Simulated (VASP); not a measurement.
Wanted: the native input for a VASP 6.6.1 run.

- Task: single point
- Functional: PBEsol
- Potentials or basis: VASP PAW PBE potentials, release 64 (Ga_d, Sb)
- Cutoff: 400 eV
- k mesh: 12 × 12 × 12
- Occupations: gaussian, width 0.1 eV
- Spin: no spin polarisation
- Dipole correction: no
- k mesh for the DOS: 18 × 18 × 18
- Occupations for the DOS: tetrahedron
- Further INCAR settings: ALGO = Normal; EDIFF = 1e-06; NBANDS = 16

GaSb:

```
CELL_PARAMETERS angstrom
0.00000 3.05587 3.05587
3.05587 0.00000 3.05587
3.05587 3.05587 0.00000
ATOMIC_POSITIONS crystal
Ga 0.00000 0.00000 0.00000
Sb 0.25000 0.25000 0.25000
```

One way to write it, as run:

POSCAR

```
GaSb
1.0
    0.0000000000      3.0558669894      3.0558669894
    3.0558669894      0.0000000000      3.0558669894
    3.0558669894      3.0558669894      0.0000000000
Ga Sb
1 1
Direct
    0.0000000000      0.0000000000      0.0000000000
    0.2500000000      0.2500000000      0.2500000000
```

INCAR.step1

```
ALGO = Normal
EDIFF = 1E-6
ENCUT = 400
GGA = PS
GGA_COMPAT = F
ISIF = 2
ISMEAR = 0
LASPH = T
LCHARG = T
LORBIT = 11
LREAL = F
LWAVE = F
NBANDS = 16
NEDOS = 2001
NELM = 120
PREC = Accurate
SIGMA = 0.1
```

KPOINTS.step1

```
k-points
0
Gamma
  12 12 12
```

INCAR.step2

```
ALGO = Normal
EDIFF = 1E-6
ENCUT = 400
GGA = PS
GGA_COMPAT = F
ICHARG = 11
ISIF = 2
ISMEAR = -5
LASPH = T
LCHARG = F
LORBIT = 11
LREAL = F
LWAVE = F
NBANDS = 16
NEDOS = 2001
NELM = 120
PREC = Accurate
SIGMA = 0.1
```

KPOINTS.step2

```
k-points
0
Gamma
  18 18 18
```

Potentials or basis: VASP PAW PBE potentials, release 64 (Ga_d, Sb).

The run is started by

```bash
$ cat potpaw_PBE.64/Ga_d/POTCAR potpaw_PBE.64/Sb/POTCAR > POTCAR
$ cp INCAR.step1 INCAR
$ cp KPOINTS.step1 KPOINTS
$ mpirun -np 1 vasp_std > vasp.out
$ cp INCAR.step2 INCAR
$ cp KPOINTS.step2 KPOINTS
$ mpirun -np 1 vasp_std > vasp.out
```

It gave:

The valence electrons inside the program's atomic spheres are Ga 11.64; Sb 2.50.

Run time: 76 s on 1 thread of Intel(R) Xeon(R) Processor (Emerald Rapids), with other jobs on the host, peak memory 0.25 GiB.
